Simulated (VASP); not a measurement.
Write the native input for VASP 6.6.1 that does the following.

- Task: single point
- Functional: PBE
- Potentials or basis: VASP PAW PBE potentials, release 64 (Ti_sv, Al)
- Cutoff: 520 eV
- k mesh: 18 × 18 × 6
- Occupations: gaussian, width 0.15 eV
- Spin: collinear spin
- Starting moments: [0.833, 0.833, 0.833, 0.0] μB
- Fixed moment: 2.5 μB
- Dipole correction: no
- Further INCAR settings: ALGO = Normal; EDIFF = 1e-06; NBANDS = 32

The structure of Ti3Al lies in POSCAR:

```
Ti3Al
1.0
    3.0150943746      0.0000000000      0.0000000000
   -1.5075471873      2.6111483232      0.0000000000
    0.0000000000      0.0000000000      9.5004881462
Ti Al
3 1
Direct
    0.6666666667      0.3333333333      0.0000000000
    0.3333333333      0.6666666667      0.7504575668
    0.3333333333      0.6666666667      0.2495424332
    0.6666666667      0.3333333333      0.5000000000
```

The input as run:

INCAR

```
PREC = Accurate
ENCUT = 520
EDIFF = 1E-6
ISMEAR = 0
SIGMA = 0.15
LREAL = F
LASPH = T
NELM = 150
ALGO = Normal
ISIF = 2
LWAVE = F
LCHARG = F
ISPIN = 2
MAGMOM = 0.833 0.833 0.833 0
LORBIT = 11
NUPDOWN = 2.5
LMAXMIX = 4
GGA = PE
NBANDS = 32
```

KPOINTS

```
regular mesh
0
Gamma
  18 18 6
```

Potentials or basis: VASP PAW PBE potentials, release 64 (Ti_sv, Al).

The run is started by

```bash
$ cat potpaw_PBE.64/Ti_sv/POTCAR potpaw_PBE.64/Al/POTCAR > POTCAR
$ mpirun -np 1 vasp_std > vasp.out
```

It gave:

```yaml
Pressure: -6.7 GPa
Largest_force: 0.137 eV/Å
Net_moment: 2.50 μB per cell
Site_moments: Ti +0.32, +0.68 (each value once); Al +0.01 μB
Valence_electrons_inside_the_program's_atomic_spheres: Ti 10.17, 10.16 (each value once); Al 0.77
```

Caveat: the cell stands under tension; the total moment is fixed, so each spin has its own Fermi level and the state may be an excited one.

It took 19 min on 1 thread of Oxide Virtual Turin-like Processor, on a shared host, peak memory 0.54 GiB.
